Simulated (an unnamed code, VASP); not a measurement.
# One calculation of Cr, two programs

```
Cr
1.0
     2.51713    0.00000    0.00000
    -1.25856    2.17990    0.00000
     0.00000    0.00000    2.23817
Cr
1
Direct
  0.00000 0.00000 0.00000
```

Alike in both runs: functional PBE; k mesh 27 × 27 × 24; occupations gaussian, width 0.1 eV; no spin polarisation.

The unnamed code relaxed the structure, and its values are those at the end. VASP's run is a single point on that final structure, the one shown.

|  | VASP | unnamed code |
| --- | --- | --- |
| version | VASP 6.6.1 | unnamed code |
| potentials or method | VASP PAW PBE potentials, release 64 (Cr_sv) | scalar-relativistic, plane waves, PAW |
| plane-wave cutoff (eV) | 700 | 420 |
| valence electrons in the cell | 14 | 14 |

|  | VASP | unnamed code | unnamed code less VASP |
| --- | --- | --- | --- |
| gap on the k mesh at the Fermi level (eV) | none | none | - |
| pressure (GPa) | -0.8 | 0.0 | +0.80 |

A gap of «none» marks a metal or a gap that the smearing closes.
